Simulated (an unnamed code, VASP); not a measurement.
# TaW5 in VASP and in the unnamed code

Contents of INCAR:

```
ALGO = Fast ; EDIFF = 1E-7
ENCUT = 520 ; GGA = PE
ISIF = 2 ; ISMEAR = 0
LASPH = T ; LCHARG = T
LELF = T ; LREAL = F
LVHAR = T ; LWAVE = F
NBANDS = 50 ; NELM = 80
PREC = Accurate ; SIGMA = 0.1
```

Contents of KPOINTS:

```
k-points
0
Gamma
  6 6 2
```

File POSCAR:

```
TaW5
1.0
    3.1984602000      0.0000000000      0.0000000000
    0.0000000000      3.1984602000      0.0000000000
    0.0000000000      0.0000000000      9.6333366000
Ta W
1 5
Direct
    0.5000000000      0.5000000000      0.5000000000
    0.0000000000      0.0000000000      0.0000000000
    0.5000000000      0.5000000000      0.1652670000
    0.0000000000      0.0000000000      0.3285640000
    0.0000000000      0.0000000000      0.6714360000
    0.5000000000      0.5000000000      0.8347330000
```

Input for the unnamed code:

```yaml
crystal:
  lattice:
    - [3.1984602, 0.0, 0.0]
    - [0.0, 3.1984602, 0.0]
    - [0.0, 0.0, 9.6333366]
  atoms:
    - { symbol: Ta, position: [0.5, 0.5, 0.5] }
    - { symbol: W, position: [0.0, 0.0, 0.0] }
    - { symbol: W, position: [0.5, 0.5, 0.165267] }
    - { symbol: W, position: [0.0, 0.0, 0.328564] }
    - { symbol: W, position: [0.0, 0.0, 0.671436] }
    - { symbol: W, position: [0.5, 0.5, 0.834733] }
basis:
  ecutwfc: 420
kpoints:
  mp_grid: { grid: [6, 6, 2] }
hamiltonian:
  xc: pbe
scf:
  occupations: { method: gaussian, width: 0.1 }
  lower_state_search: "off"
output:
  forces: true
  stress: true
  eigenvalues: true
```

Alike in both runs: task single point; functional PBE; k mesh 6 × 6 × 2; occupations gaussian, width 0.1 eV; no spin polarisation.

|  | VASP | unnamed code |
| --- | --- | --- |
| version | VASP 6.6.1 | unnamed code |
| potentials or method | VASP PAW PBE potentials, release 64 (Ta_pv, W_sv) | scalar-relativistic, plane waves, PAW |
| plane-wave cutoff (eV) | 520 | 420 |
| valence electrons in the cell | 81 | 83 |

```tsv
	VASP	unnamed code	unnamed code less VASP
gap on the k mesh at the Fermi level (eV)	none	none	-
pressure (GPa)	-0.2	-0.6	-0.43
traceless stress, the component that is largest in VASP (GPa)	0.41	0.40	-0.005
rms of the force components (eV/Å)	0.007	0.010	+0.0027
```

Atom by atom the forces differ by 0.003 eV/Å (rms over components). A gap of «none» marks a metal or a gap that the smearing closes. The functional is the same, so the differences come from potentials, cutoffs and numerics. VASP's potentials hold 81 valence electrons a cell and the unnamed code's 83, so a difference there can come from the potentials and not from the codes.

Spin-orbit coupling is off throughout.

Time and hardware:

|  | VASP | unnamed code |
| --- | --- | --- |
| wall time | not given | 1.4 s |
| run on | 1 core | 4 threads |
| processor | Intel Xeon Platinum 8488C (Sapphire Rapids) | Intel Xeon Platinum 8259CL (Skylake/Cascade Lake) |
| launch command | `mpirun -np 1 vasp_std > vasp.out` | `dft run input.yaml --threads 4 --pin off --max-ram 8192MiB --backend cpu --events-out ev --progress --plain --runs-dir out` |

Each time is that of a single run on a shared host, so it is rough. A run may also have computed things that aren't shown. The unnamed code was a development build. These times show the scale of the cost.
